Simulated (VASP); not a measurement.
# W (a cell with a defect) in VASP: single point with PBE+D3(BJ)

Aim: the single point of W (a cell with a defect) with PBE+D3(BJ).

Program: VASP 6.6.1. These are calculated values, not measurements. Logs are shortened: lines on timing, memory, paths and dates and some standing lists are left out, and cuts for length are marked.

### Step 1. The cell of the first run

The cell holds a defect, 15 atoms: a = 6.320 Å, b = 6.320 Å, c = 6.320 Å, α = 90.00°, β = 90.00°, γ = 90.00°.

### Step 2. Single point, PBE+D3(BJ)

Contents of INCAR:

```
  PREC = Accurate
  ENCUT = 520
  EDIFF = 1E-7
  ISMEAR = 0
  SIGMA = 0.1
  LREAL = Auto
  LASPH = True
  NELM = 60
  ALGO = Normal
  ISIF = 2
  LWAVE = False
  LCHARG = False
  GGA = PE
  IVDW = 12
  NBANDS = 118
```

Contents of KPOINTS:

```
Automatic mesh
0
Gamma
  3 3 3
```

Contents of POSCAR:

```
W
1.0
    6.3200000000      0.0000000000      0.0000000000
    0.0000000000      6.3200000000      0.0000000000
    0.0000000000      0.0000000000      6.3200000000
W
15
Direct
    0.1267574367     -0.1260612342     -0.1255414557
    0.5073226266      0.0043987342      0.0053123418
   -0.0048227848      0.4925351266      0.0050037975
   -0.0049794304      0.0043276899      0.4930634494
    0.2467564873      0.2451870253      0.2460792722
    0.4948262658      0.5046596519     -0.0014564873
    0.4947518987     -0.0023015823      0.5055221519
    0.7482066456      0.2511356013      0.2519411392
    0.0016441456      0.5045849684      0.5052778481
    0.2535686709      0.7457751582      0.2585253165
    0.2535677215      0.2576338608      0.7466427215
    0.5001900316      0.4992875000      0.5002378165
    0.7542099684      0.7526500000      0.2464414557
    0.7542216772      0.2454447785      0.7535852848
    0.7425775316      0.7461876582      0.7471363924
```

Potentials or basis: VASP PAW PBE potentials, release 64 (W_sv).

On the command line:

```bash
$ cat potpaw_PBE.64/W_sv/POTCAR > POTCAR
$ mpirun -np 1 vasp_std > vasp.out
```

OUTCAR:

```text
PREC = Accurate
   ENCUT = 520
   EDIFF = 1E-7
   ISMEAR = 0
   LREAL = Auto
   LASPH = True
   NELM = 60
   ISIF = 2
   GGA = PE
   IVDW = 12
 IVDW          = 12

 ion  position               nearest neighbor table
   1  0.127  0.874  0.874-   2 2.67  11 2.68   4 2.68   3 2.68  10 2.68  15 2.68   7 3.38   6 3.39
                             9 3.39   5 3.41  14 3.41  13 3.41
   2  0.507  0.004  0.005-   1 2.67   8 2.68  14 2.70  13 2.70   5 2.71  15 2.75  10 2.79  11 2.79
                             6 3.16   7 3.16   7 3.16   6 3.16
   3  0.995  0.493  0.005-   1 2.68   8 2.68  14 2.70   5 2.70  13 2.71  11 2.75  15 2.79  10 2.79
                             6 3.16   9 3.16   9 3.16   6 3.16
   4  0.995  0.004  0.493-   1 2.68   8 2.68  13 2.70   5 2.70  14 2.71  10 2.75  15 2.79  11 2.79
                             7 3.16   9 3.16   9 3.16   7 3.16
   5  0.247  0.245  0.246-   4 2.70   3 2.70   2 2.71   7 2.76   6 2.76  12 2.78   9 2.79   8 3.15
                            10 3.16  11 3.16  11 3.16  10 3.16   8 3.17   1 3.41
   6  0.495  0.505  0.999-  11 2.70  15 2.70  10 2.71   5 2.76  13 2.76   8 2.77  14 2.79  12 3.15
                             3 3.16   2 3.16   2 3.16   3 3.16  12 3.17   1 3.39
   7  0.495  0.998  0.506-  10 2.70  15 2.70  11 2.71   5 2.76  14 2.76   8 2.77  13 2.79  12 3.15
                             4 3.16   2 3.16   2 3.16   4 3.16  12 3.17   1 3.38
   8  0.748  0.251  0.252-   2 2.68   4 2.68   3 2.68  12 2.72   9 2.77   6 2.77   7 2.77  14 3.15
                            13 3.15   5 3.15   5 3.17  13 3.17  14 3.17
   9  0.002  0.505  0.505-  10 2.70  11 2.70  15 2.71  13 2.75  14 2.76   8 2.77   5 2.79  12 3.15
                             3 3.16   4 3.16   4 3.16   3 3.16  12 3.17   1 3.39
  10  0.254  0.746  0.259-  12 2.68   1 2.68   9 2.70   7 2.70   6 2.71   4 2.75   3 2.79   2 2.79
                            13 3.16   5 3.16   5 3.16  13 3.17
  11  0.254  0.258  0.747-   1 2.68  12 2.68   6 2.70   9 2.70   7 2.71   3 2.75   4 2.79   2 2.79
                            14 3.16   5 3.16   5 3.16  14 3.17
  12  0.500  0.499  0.500-  11 2.68  10 2.68  15 2.69   8 2.72  13 2.78  14 2.78   5 2.78   6 3.15
                             7 3.15   9 3.15   9 3.17   7 3.17   6 3.17
  13  0.754  0.753  0.246-   4 2.70   2 2.70   3 2.71   9 2.75   6 2.76  12 2.78   7 2.79   8 3.15
                            15 3.16  10 3.16  10 3.17  15 3.17   8 3.17   1 3.41
  14  0.754  0.245  0.754-   3 2.70   2 2.70   4 2.71   9 2.76   7 2.76  12 2.78   6 2.79   8 3.15
                            15 3.16  11 3.16  11 3.17  15 3.17   8 3.17   1 3.41
  15  0.743  0.746  0.747-   1 2.68  12 2.69   6 2.70   7 2.70   9 2.71   2 2.75   3 2.79   4 2.79
                            14 3.16  13 3.16  13 3.17  14 3.17

  LATTYP: Found a simple cubic cell.
 ALAT       =     6.3200000000

  Lattice vectors:

 A1 = (   6.3200000000,   0.0000000000,   0.0000000000)
 A2 = (   0.0000000000,   6.3200000000,   0.0000000000)
 A3 = (   0.0000000000,   0.0000000000,   6.3200000000)

Analysis of symmetry for initial positions (statically):
=====================================================================
 Subroutine PRICEL returns:
 Original cell was already a primitive cell.

 Routine SETGRP: Setting up the symmetry group for a
 simple cubic supercell.

 Subroutine GETGRP returns: Found  1 space group operations
 (whereof  1 operations were pure point group operations)
 out of a pool of 48 trial point group operations.

The static configuration has the point symmetry C_1 .

Analysis of symmetry for dynamics (positions and initial velocities):
=====================================================================
 Subroutine PRICEL returns:
 Original cell was already a primitive cell.

 Routine SETGRP: Setting up the symmetry group for a
 simple cubic supercell.

 Subroutine GETGRP returns: Found  1 space group operations
 (whereof  1 operations were pure point group operations)
 out of a pool of 48 trial point group operations.

The dynamic configuration has the point symmetry C_1 .

 Subroutine INISYM returns: Found  1 space group operations
 (whereof  1 operations are pure point group operations),
 and found     1 'primitive' translations

----------------------------------------------------------------------------------------

                                     Primitive cell

  volume of cell :     252.4360

  direct lattice vectors                    reciprocal lattice vectors
     6.320000000  0.000000000  0.000000000     0.158227848  0.000000000  0.000000000
[... 70 lines left out ...]
  0.333333  0.000000  0.000000      2.000000
  0.000000  0.333333  0.000000      2.000000
  0.000000  0.000000  0.333333      2.000000
  0.333333  0.333333  0.000000      2.000000
  0.000000  0.333333  0.333333      2.000000
  0.333333  0.000000  0.333333      2.000000
 -0.333333  0.333333  0.000000      2.000000
 -0.333333  0.000000  0.333333      2.000000
  0.000000 -0.333333  0.333333      2.000000
  0.333333  0.333333  0.333333      2.000000
 -0.333333  0.333333  0.333333      2.000000
 -0.333333 -0.333333  0.333333      2.000000
  0.333333 -0.333333  0.333333      2.000000
   k-points           NKPTS =     14   k-points in BZ     NKDIM =     14   number of bands    NBANDS=    118
   number of dos      NEDOS =    301   number of ions     NIONS =     15
   total plane-waves  NPLWV = 110592
   dimension x,y,z NGX =    48 NGY =   48 NGZ =   48
   dimension x,y,z NGXF=    96 NGYF=   96 NGZF=   96
   ions per type =              15
   NGX,Y,Z   is equivalent  to a cutoff of  12.63, 12.63, 12.63 a.u.
   NGXF,Y,Z  is equivalent  to a cutoff of  25.25, 25.25, 25.25 a.u.
 SYSTEM =  unknown system
   PREC   = accura    normal or accurate (medium, high low for compatibility)
   ISTART =      0    job   : 0-new  1-cont  2-samecut
   ICHARG =      2    charge: 1-file 2-atom 10-const
   ISPIN  =      1    spin polarized calculation?
   LNONCOLLINEAR =      F non collinear calculations
   LSORBIT =      F    spin-orbit coupling
   LASPH  =      T    aspherical Exc in radial PAW
   ENCUT  =  520.0 eV  38.22 Ry    6.18 a.u.  11.75 11.75 11.75*2*pi/ulx,y,z
   NELM   =     60;   NELMIN=  2; NELMDL= -5     # of ELM steps
   EDIFF  = 0.1E-06   stopping-criterion for ELM
   LREAL  =      T    real-space projection
   EDIFFG = 0.1E-05   stopping-criterion for IOM
   NSW    =      0    number of steps for IOM
   IBRION =     -1    ionic relax: 0-MD 1-quasi-New 2-CG
   NFREE  =      0    steps in history (QN), initial steepest desc. (CG)
   ISIF   =      2    stress and relaxation
   ISYM   =      2    0-nonsym 1-usesym 2-fastsym
   POTIM  = 0.5000    time-step for ionic-motion
   TEBEG  =    0.0;   TEEND  =   0.0 temperature during run
   PSTRESS=    0.0 pullay stress
   NELECT =     210.0000    total number of electrons
   NUPDOWN=      -1.0000    fix difference up-down
   EMIN   =  10.00;   EMAX   =-10.00  energy-range for DOS
   EFERMI =   0.00;   METHOD = LEGACY
   ISMEAR =     0;   SIGMA  =   0.10  broadening in eV -4-tet -1-fermi 0-gaus
   EFERMI_NEDOS =   21; number of points for ismear=-14 and -15
   IALGO  =     38    algorithm
   IMIX   =      4    mixing-type and parameters
     AMIX     =   0.40;   BMIX     =  1.00
     AMIX_MAG =   1.60;   BMIX_MAG =  1.00
  volume/ion in A,a.u.               =      16.83       113.57
  Fermi-wavevector in a.u.,A,eV,Ry     =   1.539681  2.909576 32.254225  2.370619
  Thomas-Fermi vector in A             =   2.645875
   LORBIT       =      0    0 simple, 1 ext, 2 COOP (PROOUT), +10 PAW based schemes
   GGA     = PE    functional components
   LHFCALC =     F    Hartree Fock is set to
   AEXX    =    0.0000 exact exchange contribution
   IVDW    =    12    specifies the selected vdW correction
   LEPSILON=     F    determine dielectric tensor
   LRPA    =     F    only Hartree local field effects (RPA)
 non-spin polarized calculation
 Gauss-broadening in eV      SIGMA  =   0.10
  energy-cutoff  :      520.00
  volume of cell :      252.44
 maximum number of plane-waves:      6859
   NGX = 23   NGY = 23   NGZ = 23

 number of electron     210.0000015 magnetization

 Free energy of the ion-electron system (eV)
  ---------------------------------------------------
  ext. energy  EPLUGINS =         0.00000000
  ---------------------------------------------------
  free energy    TOTEN  =      -189.32994830 eV

  energy without entropy =     -189.26524150  energy(sigma->0) =     -189.29759490

 E-fermi :  10.2641     XC(G=0): -13.2314

 val. band max:       10.2506193202   @ k =   0.0000   0.0000   0.3333
 cond. band min:      10.2644614269   @ k =   0.0000   0.0000   0.0000
 fundamental gap:      0.0138421067
 Fermi energy:        10.2641037650

 k-point     1 :       0.0000    0.0000    0.0000
  band No.  band energies     occupation
      1     -63.8096      2.00000
      2     -63.6180      2.00000
      3     -63.5595      2.00000
      4     -63.5592      2.00000
      5     -63.5557      2.00000
      6     -63.5553      2.00000
[... 1669 lines left out ...]
    116      12.3242      0.00000
    117      12.4961      0.00000
 [bands above 117 left out]

------------------------ aborting loop because EDIFF is reached ----------------------------------------

 Edisp (eV)   -9.80833

 E8    (eV) :    -5.0270

  FORCE on cell =-STRESS in cart. coord.  units (eV):
  Direction    XX          YY          ZZ          XY          YZ          ZX
  --------------------------------------------------------------------------------------
  -------------------------------------------------------------------------------------
  Total      -8.70156    -8.73820    -8.77567     3.05554    -3.06322     3.05960
  in kB     -55.22767   -55.46018   -55.69798    19.39311   -19.44183    19.41890
  external pressure =      -55.46 kB  Pullay stress =        0.00 kB

 VOLUME and BASIS-vectors are now :
 -----------------------------------------------------------------------------
  energy-cutoff  :      520.00
  volume of cell :      252.44
      direct lattice vectors                 reciprocal lattice vectors
     6.320000000  0.000000000  0.000000000     0.158227848  0.000000000  0.000000000
     0.000000000  6.320000000  0.000000000     0.000000000  0.158227848  0.000000000
     0.000000000  0.000000000  6.320000000     0.000000000  0.000000000  0.158227848

 POSITION                                       TOTAL-FORCE (eV/Angst)
 -----------------------------------------------------------------------------------
      0.80111      5.52329      5.52658        -0.053419     -0.023090     -0.001923
      3.20628      0.02780      0.03357        -0.001689     -0.006518     -0.008050
      6.28952      3.11282      0.03162         0.011412      0.004792      0.008222
      6.28853      0.02735      3.11616         0.018770     -0.000455      0.020829
      1.55950      1.54958      1.55522        -0.000741      0.003336     -0.006425
      3.12730      3.18945      6.31080         0.003495      0.009748     -0.004739
      3.12683      6.30545      3.19490         0.007868     -0.007693      0.011678
      4.72867      1.58718      1.59227         0.005749      0.012268      0.007337
      0.01039      3.18898      3.19336         0.013984      0.004402      0.015660
      1.60255      4.71330      1.63388         0.000096      0.013756     -0.014235
      1.60255      1.62825      4.71878        -0.001225     -0.003820      0.008466
      3.16120      3.15550      3.16150         0.013314      0.004600      0.000999
      4.76661      4.75675      1.55751        -0.001677     -0.000218     -0.017779
      4.76668      1.55121      4.76266         0.003698     -0.006776     -0.004971
      4.69309      4.71591      4.72190        -0.019635     -0.004332     -0.015071
 -----------------------------------------------------------------------------------
    total drift:                                0.002486     -0.005310     -0.001170

  FREE ENERGIE OF THE ION-ELECTRON SYSTEM (eV)
  ---------------------------------------------------
  free  energy   TOTEN  =      -199.1382796559 eV

  energy  without entropy=     -199.0735728543  energy(sigma->0) =     -199.10592626
```

Run time: 14 min. Hardware: 1 thread of Intel Xeon 8481C, shared host; peak memory 0.47 GiB.

What came out:

- Free energy: -199.1383 eV
- Pressure: -5.5 GPa
- Largest force: 0.058 eV/Å
- Band gap on the k mesh: zero (bands 105 and 106 overlap by 0.16 eV)
- Dispersion energy per atom: -0.654 eV

Forces on the atoms (eV/Å):
```
W   -0.053 -0.023 -0.002
W   -0.002 -0.007 -0.008
W    0.011  0.005  0.008
W    0.019  0.000  0.021
W   -0.001  0.003 -0.006
W    0.003  0.010 -0.005
W    0.008 -0.008  0.012
W    0.006  0.012  0.007
W    0.014  0.004  0.016
W    0.000  0.014 -0.014
W   -0.001 -0.004  0.008
W    0.013  0.005  0.001
W   -0.002  0.000 -0.018
W    0.004 -0.007 -0.005
W   -0.020 -0.004 -0.015
```

Levels at points of the mesh, in eV from the Fermi level:
```
           k point  band 103  band 104  band 105  band 106  band 107  band 108
(0.00, 0.00, 0.00)      0.00      0.17      0.17      0.81      0.87      0.87
```

Caveat: spin-orbit coupling is left out, which moves the levels of the heavy elements.
